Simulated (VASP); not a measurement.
# TiSi18N24 (a cell with a defect) in VASP: further runs

TiSi18N24 (a cell with a defect) is run at these levels: PBE; tasks: single point.

All numbers are computed with VASP 6.6.1; they aren't measurements. Logs are shortened: lines on timing, memory, paths and dates and some standing lists are left out, and cuts for length are marked.

### Step 1. The cell of the first run

The cell holds a defect, 43 atoms: a = 7.663 Å, b = 7.663 Å, c = 8.778 Å, α = 90.00°, β = 90.00°, γ = 120.00°.

### Step 2. Single point, PBE

File INCAR:

```
PREC = Accurate ; ENCUT = 520
EDIFF = 1E-6 ; ISMEAR = -1
SIGMA = 0.01 ; LREAL = Auto
LASPH = True ; NELM = 120
ALGO = Normal ; ISIF = 2
LWAVE = False ; LCHARG = False
GGA = PE ; NBANDS = 129
GGA_COMPAT = False ; ISYM = -1
```

File KPOINTS:

```
explicit points
1
Reciprocal
  0.25000000   0.25000000   0.25000000 1
```

File POSCAR:

```
TiSi18N24
1.0
    7.6633883300      0.0000000000      0.0000000000
   -3.8316941700      6.6366889800      0.0000000000
    0.0000000000      0.0000000000      8.7784169900
Si N Ti
18 24 1
Direct
    0.2299693806      0.8253870291      0.2495383852
    0.4056184965      0.2325939945      0.0850293397
    0.8232355527      0.5914218689      0.0844036004
    0.1758761949      0.4112675776      0.2479056306
    0.5927761521      0.7664246457      0.2495587761
    0.7684168379      0.1739070497      0.0843309222
    0.2320500988      0.8196236130      0.5822031473
    0.4063869644      0.2287244445      0.4143667365
    0.8222258735      0.5878452360      0.4144786018
    0.1608672286      0.3888841270      0.5784195494
    0.5895112699      0.7604071873      0.5810308403
    0.7692835169      0.1730814874      0.4141320701
    0.2301878156      0.8245970267      0.9192090111
    0.3986831855      0.2278253516      0.7525043533
    0.8240925786      0.5883396091      0.7519403564
    0.1760804020      0.4092989755      0.9191138914
    0.5935059053      0.7677938525      0.9183471245
    0.7673236441      0.1705047507      0.7522473593
    0.3345284216      0.6700008112      0.2482047734
    0.6653660517      0.3311776409      0.0852666262
    0.9674483549      0.6704755961      0.2495673198
    0.2956688660      0.9707931198      0.0838208074
    0.6691771640      0.6985023728      0.0833051108
    0.3279565176      0.2999021057      0.2511508627
    0.0306468009      0.3311423824      0.0831135045
    0.7022526873      0.0276781089      0.2496292899
    0.3289642151      0.6567122571      0.5836401946
    0.6642678317      0.3279184856      0.4166532536
    0.9655619611      0.6716236083      0.5822128302
    0.2974385702      0.9669564175      0.4160204515
    0.6621728960      0.6894258589      0.4139468431
    0.3291175273      0.2932677734      0.5805820122
    0.0267657132      0.3485432280      0.4080965855
    0.7132308301      0.0277195452      0.5818476162
    0.3345648329      0.6689548076      0.9181262418
    0.6620172069      0.3275154232      0.7514818455
    0.9679081630      0.6663637566      0.9186402297
    0.2908950876      0.9639657696      0.7500549367
    0.6760355749      0.7049096340      0.7502577068
    0.3338743438      0.3059878211      0.9202843758
    0.0295136897      0.3318174178      0.7541317538
    0.6988911828      0.0280394336      0.9189301453
    0.0174993175      0.0080677278      0.6476666586
```

Potentials or basis: VASP PAW PBE potentials, release 64 (Si, N, Ti_sv).

The run is started by

```console
$ cat potpaw_PBE.64/Si/POTCAR potpaw_PBE.64/N/POTCAR potpaw_PBE.64/Ti_sv/POTCAR > POTCAR
$ mpirun -np 1 vasp_std > vasp.out
```

OUTCAR:

```text
PREC = Accurate
   ENCUT = 520
   EDIFF = 1E-6
   ISMEAR = -1
   LREAL = Auto
   LASPH = True
   NELM = 120
   ISIF = 2
   GGA = PE
   ISYM = -1

 ion  position               nearest neighbor table
   1  0.230  0.825  0.250-  19 1.74  30 1.74  22 1.75  21 1.75  13 2.90   7 2.92   4 2.99   5 3.03
                             8 3.05   2 3.07   3 3.07   9 3.08
   2  0.406  0.233  0.085-  40 1.74  20 1.74  22 1.74  24 1.75   8 2.89  14 2.92   3 3.00   6 3.03
                             4 3.07  16 3.07   1 3.07  13 3.08
   3  0.823  0.591  0.084-  21 1.74  20 1.74  23 1.74  37 1.74   9 2.90  15 2.92   2 3.00   6 3.01
                             5 3.06  17 3.07   1 3.07  13 3.07
   4  0.176  0.411  0.248-  33 1.72  19 1.73  25 1.74  24 1.76  16 2.89  10 2.91   5 2.99   1 2.99
                             2 3.07   6 3.07  12 3.08   8 3.11
   5  0.593  0.766  0.250-  19 1.73  31 1.74  26 1.74  23 1.75  17 2.91  11 2.91   4 2.99   1 3.03
                             3 3.06  12 3.07   6 3.08   9 3.08
   6  0.768  0.174  0.084-  20 1.74  42 1.75  26 1.75  25 1.75  12 2.90  18 2.92   3 3.01   2 3.03
                            17 3.07   4 3.07   5 3.08  16 3.08
   7  0.232  0.820  0.582-  27 1.74  30 1.76  38 1.76  29 1.77  43 2.74   1 2.92  13 2.96  11 2.99
                            10 3.06  15 3.10   8 3.10   9 3.10  14 3.11
   8  0.406  0.229  0.414-  28 1.73  32 1.74  24 1.74  30 1.75   2 2.89  14 2.97   9 2.99  12 3.02
                             1 3.05  10 3.07   7 3.10   4 3.11
   9  0.822  0.588  0.414-  28 1.74  21 1.74  31 1.75  29 1.76   3 2.90  15 2.96   8 2.99  12 3.00
                            11 3.07   5 3.08   1 3.08   7 3.10
  10  0.161  0.389  0.578-  33 1.75  41 1.77  32 1.77  27 1.80  43 2.62   4 2.91  12 2.98  16 2.99
                            18 3.03   7 3.06  14 3.07   8 3.07  11 3.09
  11  0.590  0.760  0.581-  27 1.74  31 1.75  39 1.76  34 1.78   5 2.91  43 2.91  17 2.96   7 2.99
                             9 3.07  10 3.09  15 3.10  12 3.11  18 3.12
  12  0.769  0.173  0.414-  28 1.74  26 1.74  33 1.75  34 1.76   6 2.90  18 2.97  10 2.98   9 3.00
                             8 3.02   5 3.07   4 3.08  11 3.11
  13  0.230  0.825  0.919-  35 1.74  22 1.74  38 1.75  37 1.75   1 2.90   7 2.96  16 3.00  17 3.03
                            14 3.06   3 3.07  15 3.08   2 3.08
  14  0.399  0.228  0.753-  40 1.75  32 1.76  38 1.76  36 1.76  43 2.70   2 2.92   8 2.97  15 3.04
                            16 3.06  13 3.06  18 3.07  10 3.07   7 3.11
  15  0.824  0.588  0.752-  37 1.75  36 1.75  39 1.76  29 1.76   3 2.92  43 2.93   9 2.96  18 3.01
                            14 3.04  13 3.08  17 3.09  11 3.10   7 3.10
  16  0.176  0.409  0.919-  25 1.73  35 1.74  41 1.74  40 1.75   4 2.89  10 2.99  13 3.00  17 3.00
                            14 3.06   2 3.07   6 3.08  18 3.09
  17  0.594  0.768  0.918-  35 1.73  42 1.74  23 1.74  39 1.76   5 2.91  11 2.96  16 3.00  13 3.03
                            18 3.05   3 3.07   6 3.07  15 3.09
  18  0.767  0.171  0.752-  42 1.74  36 1.75  41 1.76  34 1.78  43 2.91   6 2.92  12 2.97  15 3.01
                            10 3.03  17 3.05  14 3.07  16 3.09  11 3.12
  19  0.335  0.670  0.248-   4 1.73   5 1.73   1 1.74
  20  0.665  0.331  0.085-   6 1.74   3 1.74   2 1.74
  21  0.967  0.670  0.250-   3 1.74   9 1.74   1 1.75
  22  0.296  0.971  0.084-  13 1.74   2 1.74   1 1.75
  23  0.669  0.699  0.083-  17 1.74   3 1.74   5 1.75
  24  0.328  0.300  0.251-   8 1.74   2 1.75   4 1.76
[... 16 lines left out ...]
  41  0.030  0.332  0.754-  16 1.74  18 1.76  10 1.77
  42  0.699  0.028  0.919-  17 1.74  18 1.74   6 1.75
  43  0.017  0.008  0.648-  10 2.62  14 2.70   7 2.74  18 2.91  11 2.91  15 2.93

IMPORTANT INFORMATION: All symmetrisations will be switched off!
NOSYMM: (Re-)initialisation of all symmetry stuff for point group C_1.

----------------------------------------------------------------------------------------

                                     Primitive cell

  volume of cell :     446.4661

  direct lattice vectors                    reciprocal lattice vectors
     7.663388330  0.000000000  0.000000000     0.130490582  0.075338772  0.000000000
    -3.831694170  6.636688980  0.000000000     0.000000000  0.150677545  0.000000000
     0.000000000  0.000000000  8.778416990     0.000000000  0.000000000  0.113915755

  length of vectors
     7.663388330  7.663388339  8.778416990     0.150677545  0.150677545  0.113915755

  position of ions in fractional coordinates (direct lattice)
     0.229969381  0.825387029  0.249538385
     0.405618496  0.232593995  0.085029340
     0.823235553  0.591421869  0.084403600
     0.175876195  0.411267578  0.247905631
     0.592776152  0.766424646  0.249558776
     0.768416838  0.173907050  0.084330922
[... 35 lines left out ...]
     0.698891183  0.028039434  0.918930145
     0.017499317  0.008067728  0.647666659

  ion indices of the primitive-cell ions
   primitive index   ion index
                 1           1
                 2           2
                 3           3
                 4           4
                 5           5
                 6           6
[... 35 lines left out ...]
                42          42
                43          43

----------------------------------------------------------------------------------------

 KPOINTS: explicit points

Read explicit list of k-points.

 Found      1 k-points:

 Following reciprocal coordinates:
            Coordinates               Weight
  0.250000  0.250000  0.250000      1.000000
   k-points           NKPTS =      1   k-points in BZ     NKDIM =      1   number of bands    NBANDS=    129
   number of dos      NEDOS =    301   number of ions     NIONS =     43
   total plane-waves  NPLWV = 252000
   dimension x,y,z NGX =    60 NGY =   60 NGZ =   70
   dimension x,y,z NGXF=   120 NGYF=  120 NGZF=  140
   ions per type =              18  24   1
   NGX,Y,Z   is equivalent  to a cutoff of  13.02, 13.02, 13.26 a.u.
   NGXF,Y,Z  is equivalent  to a cutoff of  26.03, 26.03, 26.51 a.u.
 SYSTEM =  unknown system
   PREC   = accura    normal or accurate (medium, high low for compatibility)
   ISTART =      0    job   : 0-new  1-cont  2-samecut
   ICHARG =      2    charge: 1-file 2-atom 10-const
   ISPIN  =      1    spin polarized calculation?
   LNONCOLLINEAR =      F non collinear calculations
   LSORBIT =      F    spin-orbit coupling
   LASPH  =      T    aspherical Exc in radial PAW
   ENCUT  =  520.0 eV  38.22 Ry    6.18 a.u.  14.25 14.25 16.32*2*pi/ulx,y,z
   NELM   =    120;   NELMIN=  2; NELMDL= -5     # of ELM steps
   EDIFF  = 0.1E-05   stopping-criterion for ELM
   LREAL  =      T    real-space projection
   EDIFFG = 0.1E-04   stopping-criterion for IOM
   NSW    =      0    number of steps for IOM
   IBRION =     -1    ionic relax: 0-MD 1-quasi-New 2-CG
   NFREE  =      0    steps in history (QN), initial steepest desc. (CG)
   ISIF   =      2    stress and relaxation
   ISYM   =     -1    0-nonsym 1-usesym 2-fastsym
   POTIM  = 0.5000    time-step for ionic-motion
   TEBEG  =    0.0;   TEEND  =   0.0 temperature during run
   PSTRESS=    0.0 pullay stress
   NELECT =     204.0000    total number of electrons
   NUPDOWN=      -1.0000    fix difference up-down
   EMIN   =  10.00;   EMAX   =-10.00  energy-range for DOS
   EFERMI =   0.00;   METHOD = LEGACY
   ISMEAR =    -1;   SIGMA  =   0.01  broadening in eV -4-tet -1-fermi 0-gaus
   EFERMI_NEDOS =   21; number of points for ismear=-14 and -15
   IALGO  =     38    algorithm
   IMIX   =      4    mixing-type and parameters
     AMIX     =   0.40;   BMIX     =  1.00
     AMIX_MAG =   1.60;   BMIX_MAG =  1.00
  volume/ion in A,a.u.               =      10.38        70.07
  Fermi-wavevector in a.u.,A,eV,Ry     =   1.260923  2.382800 21.632283  1.589928
  Thomas-Fermi vector in A             =   2.394409
   LORBIT       =      0    0 simple, 1 ext, 2 COOP (PROOUT), +10 PAW based schemes
   GGA     = PE    functional components
   LHFCALC =     F    Hartree Fock is set to
   AEXX    =    0.0000 exact exchange contribution
   IVDW    =     0    specifies the selected vdW correction
   LEPSILON=     F    determine dielectric tensor
   LRPA    =     F    only Hartree local field effects (RPA)
 non-spin polarized calculation
  energy-cutoff  :      520.00
  volume of cell :      446.47
 maximum number of plane-waves:     12026
 NGX is ok and might be reduce to    56
   NGX = 29   NGY = 29   NGZ = 33

 number of electron     204.0000001 magnetization

 Free energy of the ion-electron system (eV)
  ---------------------------------------------------
  ext. energy  EPLUGINS =         0.00000000
  ---------------------------------------------------
  free energy    TOTEN  =      -346.43917138 eV

  energy without entropy =     -346.43917137  energy(sigma->0) =     -346.43917137

 E-fermi :  10.6339     XC(G=0): -10.9827

 val. band max:       10.4352111593   @ k =   0.2500   0.2500   0.2500
 cond. band min:      10.8327209172   @ k =   0.2500   0.2500   0.2500
 fundamental gap:      0.3975097580
 Fermi energy:        10.6338773500

 k-point     1 :       0.2500    0.2500    0.2500
  band No.  band energies     occupation
      1     -46.1039      2.00000
      2     -22.6678      2.00000
      3     -22.5125      2.00000
      4     -22.3825      2.00000
      5     -10.6426      2.00000
      6     -10.1883      2.00000
[... 106 lines left out ...]
    113      12.5154      0.00000
    114      12.5606      0.00000
 [bands above 114 left out]

------------------------ aborting loop because EDIFF is reached ----------------------------------------

  FORCE on cell =-STRESS in cart. coord.  units (eV):
  Direction    XX          YY          ZZ          XY          YZ          ZX
  --------------------------------------------------------------------------------------
  -------------------------------------------------------------------------------------
  Total        0.4915386      0.2910286     15.6735889      1.7369213     -0.3272557     -0.0325921
  in kB        1.7639232      1.0443783     56.2458557      6.2330731     -1.1743819     -0.1169591
  external PRESSURE =      19.6847190 kB  Pullay stress =       0.0000000 kB

 VOLUME and BASIS-vectors are now :
 -----------------------------------------------------------------------------
  energy-cutoff  :      520.00
  volume of cell :      446.47
      direct lattice vectors                 reciprocal lattice vectors
     7.663388330  0.000000000  0.000000000     0.130490582  0.075338772  0.000000000
    -3.831694170  6.636688980  0.000000000     0.000000000  0.150677545  0.000000000
     0.000000000  0.000000000  8.778416990     0.000000000  0.000000000  0.113915755

 POSITION                                       TOTAL-FORCE (eV/Angst)
 -----------------------------------------------------------------------------------
     -1.40029      5.47784      2.19055         0.070079     -0.010139     -0.040984
      2.21718      1.54365      0.74642         0.024828     -0.016159     -0.014520
      4.04263      3.92508      0.74093         0.001529     -0.023204     -0.020761
     -0.22804      2.72946      2.17622         0.039257     -0.035915     -0.039483
      1.60597      5.08652      2.19073        -0.020347     -0.012803     -0.058373
      5.22232      1.15417      0.74029        -0.030005      0.008194     -0.037302
[... 35 lines left out ...]
      5.24844      0.18609      8.06675        -0.093186     -0.003291      0.040114
      0.10319      0.05354      5.68549        -0.764175     -0.145213      1.770982
 -----------------------------------------------------------------------------------
    total drift:                               -0.002663     -0.002465      0.005638

  FREE ENERGIE OF THE ION-ELECTRON SYSTEM (eV)
  ---------------------------------------------------
  free  energy   TOTEN  =      -346.4391713750 eV

  energy  without entropy=     -346.4391713731  energy(sigma->0) =     -346.43917137
```

Wall time 5.9 min (1 thread of Intel Xeon 8259CL, shared host); peak memory 0.55 GiB.

Results:

```
Free energy   : -346.4392 eV
Pressure      : 2.0 GPa
Largest force : 1.934 eV/Å
```

Forces on the atoms (eV/Å):
```
Si   0.070 -0.010 -0.041
Si   0.025 -0.016 -0.015
Si   0.002 -0.023 -0.021
Si   0.039 -0.036 -0.039
Si  -0.020 -0.013 -0.058
Si  -0.030  0.008 -0.037
Si  -0.228  0.180 -0.113
Si   0.051 -0.025 -0.025
Si  -0.055 -0.010 -0.035
Si   0.201  0.255 -0.005
Si   0.082  0.130 -0.088
Si  -0.123 -0.002 -0.049
Si   0.058 -0.038  0.008
Si  -0.091  0.012 -0.089
Si  -0.038  0.056 -0.066
Si   0.050 -0.030 -0.024
Si  -0.027  0.023 -0.023
Si   0.074 -0.113 -0.071
N    0.007 -0.053 -0.055
N   -0.002  0.012  0.018
N    0.019  0.017  0.007
N    0.005 -0.014 -0.027
N    0.026 -0.008 -0.053
N   -0.030 -0.080 -0.006
N   -0.019  0.003 -0.032
N    0.090 -0.003 -0.040
N   -0.017  0.165 -0.038
N    0.026  0.048 -0.058
N   -0.056  0.102 -0.048
N    0.247  0.057 -0.234
N    0.030  0.015 -0.130
N    0.014  0.081 -0.177
N    0.212 -0.308  0.100
N   -0.167  0.041 -0.123
N    0.010 -0.051 -0.027
N    0.013  0.006 -0.041
N    0.067 -0.069 -0.024
N   -0.075 -0.012  0.082
N    0.048  0.200  0.002
N    0.021  0.019  0.034
N    0.348 -0.365 -0.152
N   -0.093 -0.003  0.040
Ti  -0.764 -0.145  1.771
```

### Step 3. Single point, PBE

File INCAR:

```
PREC = Accurate
ENCUT = 520
EDIFF = 1E-6
ISMEAR = -1
SIGMA = 0.01
LREAL = Auto
LASPH = T
NELM = 120
ALGO = Normal
ISIF = 2
LWAVE = F
LCHARG = F
GGA = PE
NBANDS = 129
GGA_COMPAT = F
ISYM = -1
```

KPOINTS is that of step 2.

File POSCAR:

```
TiSi18N24
1.0
    7.6633883300      0.0000000000      0.0000000000
   -3.8316941700      6.6366889800      0.0000000000
    0.0000000000      0.0000000000      8.7784169900
Si N Ti
18 24 1
Direct
    0.2286931936      0.8254436838      0.2497380795
    0.4054512297      0.2330199599      0.0847898888
    0.8231687791      0.5916727470      0.0843400354
    0.1755789847      0.4120874141      0.2481909896
    0.5931323253      0.7667207271      0.2500774345
    0.7689329189      0.1739634031      0.0844902903
    0.2344967994      0.8156546158      0.5837767796
    0.4058258635      0.2292495557      0.4144102523
    0.8230924985      0.5879724079      0.4146798909
    0.1543004701      0.3831032323      0.5781722383
    0.5861157676      0.7575669155      0.5821670360
    0.7718236548      0.1733884175      0.4146135920
    0.2294029752      0.8253031017      0.9187068704
    0.4002022616      0.2275814046      0.7536510293
    0.8238786977      0.5870187697      0.7526336477
    0.1756131029      0.4099981193      0.9189906346
    0.5935499068      0.7673627641      0.9182771802
    0.7670065921      0.1732315622      0.7529748254
    0.3349940962      0.6712458597      0.2486880041
    0.6653500440      0.3310078273      0.0845283382
    0.9670150432      0.6702376763      0.2490452439
    0.2957053049      0.9711374180      0.0838581718
    0.6689012264      0.6986102579      0.0837709123
    0.3293463479      0.3017474536      0.2508224436
    0.0309706640      0.3311032062      0.0832292429
    0.7004562760      0.0276301934      0.2499171551
    0.3275798216      0.6530117673      0.5838060559
    0.6631844093      0.3268759477      0.4171866071
    0.9655443477      0.6693522950      0.5826047003
    0.2920078661      0.9658108161      0.4196485544
    0.6615970501      0.6892058696      0.4157914809
    0.3282068902      0.2918066533      0.5829365369
    0.0261157019      0.3552242703      0.4059803726
    0.7161941384      0.0267231146      0.5835527073
    0.3348769372      0.6700832318      0.9181515311
    0.6616963453      0.3273111045      0.7517615087
    0.9674688916      0.6679916768      0.9185559320
    0.2926944146      0.9641351311      0.7480453489
    0.6728181433      0.7002277814      0.7498054612
    0.3332711344      0.3057392031      0.9194702199
    0.0269421793      0.3399766068      0.7562030839
    0.7008238010      0.0280460634      0.9177750395
    0.0335852614      0.0111023735      0.6170963405
```

Potentials or basis: VASP PAW PBE potentials, release 64 (Si, N, Ti_sv).

The run is started by

```console
$ cat potpaw_PBE.64/Si/POTCAR potpaw_PBE.64/N/POTCAR potpaw_PBE.64/Ti_sv/POTCAR > POTCAR
$ mpirun -np 1 vasp_std > vasp.out
```

Run time: 6.1 min. Hardware: 1 thread of Intel Xeon 8259CL, shared host; peak memory 0.55 GiB.

The run converged. Its results:

```yaml
Free_energy: -345.5687 eV
Pressure: 2.2 GPa
Largest_force: 1.751 eV/Å
```

Forces in eV/Å, atoms in the order of the input:
```
Si   0.014  0.008 -0.017
Si   0.024 -0.007  0.011
Si  -0.005 -0.035 -0.007
Si   0.024  0.032 -0.053
Si  -0.020 -0.019 -0.005
Si  -0.013  0.011  0.003
Si  -0.101  0.129 -0.032
Si   0.077  0.015 -0.008
Si  -0.057  0.049 -0.009
Si   0.176  0.126 -0.310
Si  -0.060  0.027 -0.113
Si   0.025 -0.003 -0.015
Si   0.055  0.009  0.007
Si  -0.153 -0.056 -0.027
Si  -0.005  0.022 -0.056
Si   0.078 -0.066 -0.017
Si  -0.036 -0.002 -0.005
Si  -0.193 -0.014 -0.040
N   -0.010  0.002 -0.042
N    0.013  0.006 -0.001
N   -0.029  0.036 -0.019
N    0.003 -0.005 -0.020
N    0.027 -0.005 -0.038
N   -0.031 -0.061  0.012
N   -0.002  0.004 -0.048
N    0.047 -0.009 -0.017
N   -0.052  0.046 -0.027
N    0.039  0.019 -0.008
N    0.003  0.113 -0.090
N   -0.030  0.051 -0.124
N   -0.106 -0.143 -0.072
N    0.087  0.084 -0.092
N    0.001  0.027 -0.066
N   -0.101 -0.005 -0.037
N    0.001 -0.063 -0.044
N   -0.026  0.049 -0.006
N    0.061 -0.062 -0.037
N    0.078 -0.027  0.052
N    0.139  0.279 -0.079
N    0.062  0.087  0.077
N    0.386 -0.570 -0.261
N   -0.005 -0.004 -0.024
Ti  -0.382 -0.075  1.707
```

Stress tensor (GPa, compression positive):
```
 1.26  0.48  0.61
 0.48  0.94 -0.26
 0.61 -0.26  4.38
```

Levels at points of the mesh, in eV from the Fermi level:
```tsv
k point	band 98	band 99	band 100	band 101	band 102	band 103	band 104	band 105	band 106	band 107
(0.25, 0.25, 0.25)	-4.26	-4.13	-4.00	-0.37	-0.10	0.10	0.43	1.04	1.21	1.34
```

[end of part 1 of 2]
